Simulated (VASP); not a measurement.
# Fe (C2/m) in VASP: single point with PBE

Aim: the single point of Fe with PBE.

Program: VASP 6.6.1. These are calculated values, not measurements. Logs are shortened: lines on timing, memory, paths and dates and some standing lists are left out, and cuts for length are marked.

## Step 1: The cell of the first run

The structure is monoclinic, space group C2/m (No. 12). The conventional cell has a = 8.915 Å, b = 6.301 Å, c = 4.151 Å, α = 90.00°, β = 116.30°, γ = 90.00°. Fe (site symmetry m) has 1 Fe at 1.34 Å within 1.8 Å. Fe (site symmetry m) has 1 Fe at 1.34 Å within 1.8 Å. Within 1.8 Å of Fe (site symmetry 1) lie 1 Fe at 1.35 Å.

## Step 2: Single point, PBE, collinear spin, ferromagnetic start

The input, INCAR:

```
SYSTEM = Fe
PREC     = Accurate       ! precision mode
ENCUT    = 520            ! plane-wave cutoff, eV
EDIFF    = 1E-6           ! SCF threshold, eV
ISMEAR   = 0              ! smearing method
SIGMA    = 0.1            ! smearing width, eV
LREAL    = .False.        ! projectors in reciprocal space
LASPH    = .True.         ! aspherical terms in the spheres
NELM     = 150            ! most SCF steps
ALGO     = Normal         ! electronic algorithm
ISIF     = 2              ! what is computed and relaxed
LWAVE    = .False.        ! write WAVECAR
LCHARG   = .False.        ! write CHGCAR
ISPIN    = 2              ! spin polarisation
MAGMOM   = 4 4 4 4 4 4 4 4 ! initial moments
LORBIT   = 11             ! projections on sites
LMAXMIX  = 4              ! l up to which the mixer works
GGA      = PE             ! functional
NBANDS   = 46             ! bands
```

The input, KPOINTS:

```
regular mesh
0
Gamma
  4 4 6
  0 0 0
```

The input, POSCAR:

```
Fe
1.0
    4.4573913222     -3.1503745693      0.0000000000
    4.4573913222      3.1503745693      0.0000000000
   -1.8391520972      0.0000000000      3.7212338504
Fe
8
Direct
    0.8260000000      0.8260000000      0.1740000000
    0.1740000000      0.1740000000      0.8260000000
    0.2480000000      0.2480000000      0.1860000000
    0.7520000000      0.7520000000      0.8140000000
    0.7691000000      0.3029000000      0.1810000000
    0.6971000000      0.2309000000      0.8190000000
    0.2309000000      0.6971000000      0.8190000000
    0.3029000000      0.7691000000      0.1810000000
```

Potentials or basis: VASP PAW PBE potentials, release 64 (Fe).

The run is started by

```
$ cat potpaw_PBE.64/Fe/POTCAR > POTCAR
$ mpirun -np 1 vasp_std > vasp.out
```

OUTCAR:

```text
SYSTEM = Fe
   PREC = Accurate
   ENCUT = 520
   EDIFF = 1E-6
   ISMEAR = 0
   LREAL = .False.
   LASPH = .True.
   NELM = 150
   ISIF = 2
   ISPIN = 2
   LORBIT = 11
   GGA = PE

 ion  position               nearest neighbor table
   1  0.826  0.826  0.174-   4 1.34   5 2.51   8 2.51   7 2.85   6 2.85   7 2.93   6 2.93   5 2.98
                             8 2.98   4 3.01   2 3.08
   2  0.174  0.174  0.826-   3 1.34   6 2.51   7 2.51   5 2.85   8 2.85   5 2.93   8 2.93   7 2.98
                             6 2.98   3 3.01   1 3.08
   3  0.248  0.248  0.186-   2 1.34   5 2.52   8 2.52   7 2.85   6 2.85   7 2.88   6 2.88   8 2.97
                             5 2.97   2 3.01
   4  0.752  0.752  0.814-   1 1.34   6 2.52   7 2.52   5 2.85   8 2.85   5 2.88   8 2.88   6 2.97
                             7 2.97   1 3.01
   5  0.769  0.303  0.181-   6 1.35   1 2.51   3 2.52   2 2.85   4 2.85   4 2.88   2 2.93   8 2.94
                             3 2.97   1 2.98   6 2.99
   6  0.697  0.231  0.819-   5 1.35   2 2.51   4 2.52   1 2.85   3 2.85   3 2.88   1 2.93   7 2.94
                             4 2.97   2 2.98   5 2.99
   7  0.231  0.697  0.819-   8 1.35   2 2.51   4 2.52   1 2.85   3 2.85   3 2.88   1 2.93   6 2.94
                             4 2.97   2 2.98   8 2.99
   8  0.303  0.769  0.181-   7 1.35   1 2.51   3 2.52   2 2.85   4 2.85   4 2.88   2 2.93   5 2.94
                             3 2.97   1 2.98   7 2.99

 -----------------------------------------------------------------------------
|                                                                             |
|           W    W    AA    RRRRR   N    N  II  N    N   GGGG   !!!           |
|           W    W   A  A   R    R  NN   N  II  NN   N  G    G  !!!           |
|           W    W  A    A  R    R  N N  N  II  N N  N  G       !!!           |
|           W WW W  AAAAAA  RRRRR   N  N N  II  N  N N  G  GGG   !            |
|           WW  WW  A    A  R   R   N   NN  II  N   NN  G    G                |
|           W    W  A    A  R    R  N    N  II  N    N   GGGG   !!!           |
|                                                                             |
|     The distance between some ions is very small. Please check the          |
|     nearest-neighbor list in the OUTCAR file.                               |
|     I HOPE YOU KNOW WHAT YOU ARE DOING!                                     |
|                                                                             |
 -----------------------------------------------------------------------------

  LATTYP: Found a base centered monoclinic cell.
 ALAT       =     8.9147826444
 B/A-ratio  =     0.7067754078
 C/A-ratio  =     0.4656211067
 COS(beta)  =    -0.4430719219

  Lattice vectors:

 A1 = (   4.4573913222,  -3.1503745693,   0.0000000000)
 A2 = (   4.4573913222,   3.1503745693,   0.0000000000)
 A3 = (  -1.8391520972,   0.0000000000,   3.7212338504)

Analysis of symmetry for initial positions (statically):
=====================================================================
 Subroutine PRICEL returns:
 Original cell was already a primitive cell.

 Routine SETGRP: Setting up the symmetry group for a
 base centered monoclinic supercell.

 Subroutine GETGRP returns: Found  4 space group operations
 (whereof  4 operations were pure point group operations)
 out of a pool of  4 trial point group operations.

The static configuration has the point symmetry C_2h.

Analysis of symmetry for dynamics (positions and initial velocities):
=====================================================================
 Subroutine PRICEL returns:
 Original cell was already a primitive cell.

 Routine SETGRP: Setting up the symmetry group for a
 base centered monoclinic supercell.

 Subroutine GETGRP returns: Found  4 space group operations
 (whereof  4 operations were pure point group operations)
 out of a pool of  4 trial point group operations.

The dynamic configuration has the point symmetry C_2h.

Analysis of structural, dynamic, and magnetic symmetry:
=====================================================================
 Subroutine PRICEL returns:
 Original cell was already a primitive cell.

 Routine SETGRP: Setting up the symmetry group for a
 base centered monoclinic supercell.

 Subroutine GETGRP returns: Found  4 space group operations
 (whereof  4 operations were pure point group operations)
 out of a pool of  4 trial point group operations.

The overall configuration has the point symmetry C_2h.

 Subroutine INISYM returns: Found  4 space group operations
 (whereof  4 operations are pure point group operations),
 and found     1 'primitive' translations

----------------------------------------------------------------------------------------

                                     Primitive cell

  volume of cell :     104.5105

  direct lattice vectors                    reciprocal lattice vectors
     4.457391322 -3.150374569  0.000000000     0.112173234 -0.158711286  0.055439579
     4.457391322  3.150374569  0.000000000     0.112173234  0.158711286  0.055439579
    -1.839152097  0.000000000  3.721233850     0.000000000  0.000000000  0.268728073
[... 75 lines left out ...]
  0.500000  0.250000  0.333333      4.000000
 -0.250000  0.250000  0.333333      4.000000
 [... further k-points ...]
   k-points           NKPTS =     34   k-points in BZ     NKDIM =     34   number of bands    NBANDS=     46
   number of dos      NEDOS =    301   number of ions     NIONS =      8
   total plane-waves  NPLWV =  56448
   dimension x,y,z NGX =    42 NGY =   42 NGZ =   32
   dimension x,y,z NGXF=    84 NGYF=   84 NGZF=   64
   ions per type =               8
   NGX,Y,Z   is equivalent  to a cutoff of  12.79, 12.79, 12.82 a.u.
   NGXF,Y,Z  is equivalent  to a cutoff of  25.58, 25.58, 25.63 a.u.
 SYSTEM =  Fe
   PREC   = accura    normal or accurate (medium, high low for compatibility)
   ISTART =      0    job   : 0-new  1-cont  2-samecut
   ICHARG =      2    charge: 1-file 2-atom 10-const
   ISPIN  =      2    spin polarized calculation?
   LNONCOLLINEAR =      F non collinear calculations
   LSORBIT =      F    spin-orbit coupling
   LASPH  =      T    aspherical Exc in radial PAW
   ENCUT  =  520.0 eV  38.22 Ry    6.18 a.u.  10.15 10.15  7.72*2*pi/ulx,y,z
   NELM   =    150;   NELMIN=  2; NELMDL= -5     # of ELM steps
   EDIFF  = 0.1E-05   stopping-criterion for ELM
   LREAL  =      F    real-space projection
   EDIFFG = 0.1E-04   stopping-criterion for IOM
   NSW    =      0    number of steps for IOM
   IBRION =     -1    ionic relax: 0-MD 1-quasi-New 2-CG
   NFREE  =      0    steps in history (QN), initial steepest desc. (CG)
   ISIF   =      2    stress and relaxation
   ISYM   =      2    0-nonsym 1-usesym 2-fastsym
   POTIM  = 0.5000    time-step for ionic-motion
   TEBEG  =    0.0;   TEEND  =   0.0 temperature during run
   PSTRESS=    0.0 pullay stress
   NELECT =      64.0000    total number of electrons
   NUPDOWN=      -1.0000    fix difference up-down
   EMIN   =  10.00;   EMAX   =-10.00  energy-range for DOS
   EFERMI =   0.00;   METHOD = LEGACY
   ISMEAR =     0;   SIGMA  =   0.10  broadening in eV -4-tet -1-fermi 0-gaus
   EFERMI_NEDOS =   21; number of points for ismear=-14 and -15
   IALGO  =     38    algorithm
   IMIX   =      4    mixing-type and parameters
     AMIX     =   0.40;   BMIX     =  1.00
     AMIX_MAG =   1.60;   BMIX_MAG =  1.00
  volume/ion in A,a.u.               =      13.06        88.16
  Fermi-wavevector in a.u.,A,eV,Ry     =   1.390214  2.627123 26.295894  1.932694
  Thomas-Fermi vector in A             =   2.514170
   LORBIT       =     11    0 simple, 1 ext, 2 COOP (PROOUT), +10 PAW based schemes
   GGA     = PE    functional components
   LHFCALC =     F    Hartree Fock is set to
   AEXX    =    0.0000 exact exchange contribution
   IVDW    =     0    specifies the selected vdW correction
   LEPSILON=     F    determine dielectric tensor
   LRPA    =     F    only Hartree local field effects (RPA)
 spin polarized calculation
 Gauss-broadening in eV      SIGMA  =   0.10
  energy-cutoff  :      520.00
  volume of cell :      104.51
 maximum number of plane-waves:      2838
 NGX is ok and might be reduce to    42
   NGX = 21   NGY = 21   NGZ = 15

 number of electron      63.9999982 magnetization      10.5893260

 number of electron      63.9999981 magnetization       0.0001133

 Free energy of the ion-electron system (eV)
  ---------------------------------------------------
  ext. energy  EPLUGINS =         0.00000000
  ---------------------------------------------------
  free energy    TOTEN  =       -33.30662328 eV

  energy without entropy =      -33.25583370  energy(sigma->0) =      -33.28122849

 E-fermi :   4.9891     XC(G=0): -11.9597

 val. band max:        4.9865801452   @ k =   0.0000   0.0000   0.5000
 cond. band min:       4.9939919207   @ k =  -0.2500   0.2500   0.1667
 fundamental gap:      0.0074117755
 Fermi energy:         4.9890878340

 spin component 1

 k-point     1 :       0.0000    0.0000    0.0000
  band No.  band energies     occupation
      1      -3.1234      1.00000
      2      -2.3378      1.00000
      3      -2.3028      1.00000
      4      -1.9959      1.00000
      5      -1.9863      1.00000
      6      -1.1255      1.00000
[... 1117 lines left out ...]
     43       6.8841      0.00000
     44       7.4411      0.00000

 [... further k-points ...]

 spin component 2

 k-point     1 :       0.0000    0.0000    0.0000
  band No.  band energies     occupation
      1      -3.1234      1.00000
      2      -2.3378      1.00000
      3      -2.3028      1.00000
      4      -1.9959      1.00000
      5      -1.9863      1.00000
      6      -1.1255      1.00000
[... 1117 lines left out ...]
     43       6.8841      0.00000
     44       7.4411      0.00000

 [... further k-points ...]

 [bands above 44 left out]

------------------------ aborting loop because EDIFF is reached ----------------------------------------

  FORCE on cell =-STRESS in cart. coord.  units (eV):
  Direction    XX          YY          ZZ          XY          YZ          ZX
  --------------------------------------------------------------------------------------
  -------------------------------------------------------------------------------------
  Total      -10.9489890    -15.2406382    156.4879432      0.0000000      0.0000000     -1.4242825
  in kB     -167.8512919   -233.6435629   2399.0071927      0.0000000      0.0000000    -21.8346792
  external PRESSURE =     665.8374460 kB  Pullay stress =       0.0000000 kB

 VOLUME and BASIS-vectors are now :
 -----------------------------------------------------------------------------
  energy-cutoff  :      520.00
  volume of cell :      104.51
      direct lattice vectors                 reciprocal lattice vectors
     4.457391322 -3.150374569  0.000000000     0.112173234 -0.158711286  0.055439579
     4.457391322  3.150374569  0.000000000     0.112173234  0.158711286  0.055439579
    -1.839152097  0.000000000  3.721233850     0.000000000  0.000000000  0.268728073

 POSITION                                       TOTAL-FORCE (eV/Angst)
 -----------------------------------------------------------------------------------
      7.04360      0.00000      0.64749        -0.628721      0.000000     32.324418
      0.03203      0.00000      3.07374         0.628721      0.000000    -32.324418
      1.86878      0.00000      0.69215         0.560984      0.000000     31.866829
      5.20685      0.00000      3.02908        -0.560984      0.000000    -31.866829
      4.44544     -1.46870      0.67354        -0.394379      0.631537     30.882249
      2.63019     -1.46870      3.04769         0.394379      0.631537    -30.882249
      2.63019      1.46870      3.04769         0.394379     -0.631537    -30.882249
      4.44544      1.46870      0.67354        -0.394379     -0.631537     30.882249
 -----------------------------------------------------------------------------------
    total drift:                                0.000000      0.000000      0.000000

  FREE ENERGIE OF THE ION-ELECTRON SYSTEM (eV)
  ---------------------------------------------------
  free  energy   TOTEN  =       -33.3066232774 eV

  energy  without entropy=      -33.2558336968  energy(sigma->0) =      -33.28122849

 total charge

# of ion       s       p       d       tot
------------------------------------------
    1        0.399   0.534   6.956   7.889
    2        0.399   0.534   6.956   7.889
    3        0.406   0.514   6.971   7.891
    4        0.406   0.514   6.971   7.891
    5        0.410   0.522   6.956   7.887
    6        0.410   0.522   6.956   7.887
    7        0.410   0.522   6.956   7.887
    8        0.410   0.522   6.956   7.887
--------------------------------------------------
tot          3.250   4.184  55.677  63.111

 magnetization (x)

# of ion       s       p       d       tot
------------------------------------------
    1       -0.000  -0.000  -0.000  -0.000
    2       -0.000  -0.000  -0.000  -0.000
    3       -0.000  -0.000  -0.000  -0.000
    4       -0.000  -0.000  -0.000  -0.000
    5       -0.000   0.000   0.000   0.000
    6       -0.000   0.000   0.000   0.000
    7       -0.000   0.000   0.000   0.000
    8       -0.000   0.000   0.000   0.000
--------------------------------------------------
tot         -0.000   0.000   0.000  -0.000
```

Run time: 15 min. Hardware: 1 thread of AMD EPYC 7R43 (Zen 3), shared host; peak memory 0.36 GiB.

Results:

```
Free energy                                           : -33.3066 eV
Pressure                                              : 66.6 GPa
Largest force                                         : 32.331 eV/Å
Band gap on the k mesh                                : zero (filled and empty bands overlap)
Net moment                                            : 0.00 μB per cell
Valence electrons inside the program's atomic spheres : Fe 7.89
```

Forces in eV/Å, atoms in the order of the input:
```
Fe   -0.629   0.000  32.324
Fe    0.629   0.000 -32.324
Fe    0.561   0.000  31.867
Fe   -0.561   0.000 -31.867
Fe   -0.394   0.632  30.882
Fe    0.394   0.632 -30.882
Fe    0.394  -0.632 -30.882
Fe   -0.394  -0.632  30.882
```

Levels at points of the mesh, in eV from the Fermi level:
Spin up:
| k point | band 28 | band 29 | band 30 | band 31 | band 32 | band 33 | band 34 | band 35 | band 36 | band 37 |
| --- | --- | --- | --- | --- | --- | --- | --- | --- | --- | --- |
| (0.00, 0.00, 0.00) | -1.15 | -1.07 | -0.42 | -0.42 | 0.17 | 0.19 | 0.20 | 0.29 | 0.69 | 0.86 |
| (0.50, 0.00, 0.00) | -1.05 | -0.87 | -0.58 | -0.34 | -0.03 | 0.20 | 0.44 | 0.60 | 0.71 | 1.01 |
| (0.50, 0.50, 0.00) | -1.08 | -0.99 | -0.97 | -0.58 | -0.45 | -0.30 | 0.05 | 0.35 | 0.42 | 0.83 |
| (0.00, 0.00, 0.50) | -1.01 | -0.87 | -0.80 | -0.77 | 0.00 | 0.06 | 0.06 | 0.23 | 0.47 | 0.78 |
| (0.50, 0.00, 0.50) | -0.92 | -0.69 | -0.50 | -0.47 | -0.12 | -0.10 | 0.21 | 0.27 | 0.27 | 0.34 |
| (0.50, 0.50, 0.50) | -0.64 | -0.48 | -0.37 | -0.11 | 0.07 | 0.10 | 0.17 | 0.47 | 0.49 | 0.94 |
Spin down:
| k point | band 30 | band 31 | band 32 | band 33 | band 34 | band 35 |
| --- | --- | --- | --- | --- | --- | --- |
| (0.00, 0.00, 0.00) | -0.42 | -0.42 | 0.17 | 0.19 | 0.20 | 0.29 |
| (0.50, 0.00, 0.00) | -0.58 | -0.34 | -0.03 | 0.20 | 0.44 | 0.60 |
| (0.50, 0.50, 0.00) | -0.97 | -0.58 | -0.45 | -0.30 | 0.05 | 0.35 |
| (0.00, 0.00, 0.50) | -0.80 | -0.77 | 0.00 | 0.06 | 0.06 | 0.23 |
| (0.50, 0.00, 0.50) | -0.50 | -0.47 | -0.12 | -0.10 | 0.21 | 0.27 |
| (0.50, 0.50, 0.50) | -0.37 | -0.11 | 0.07 | 0.10 | 0.17 | 0.47 |

Caveat: the starting moments collapsed, and a magnetic state may lie lower; forces of over 1 eV/Å act on the atoms, so gaps and moduli don't describe the material at rest.
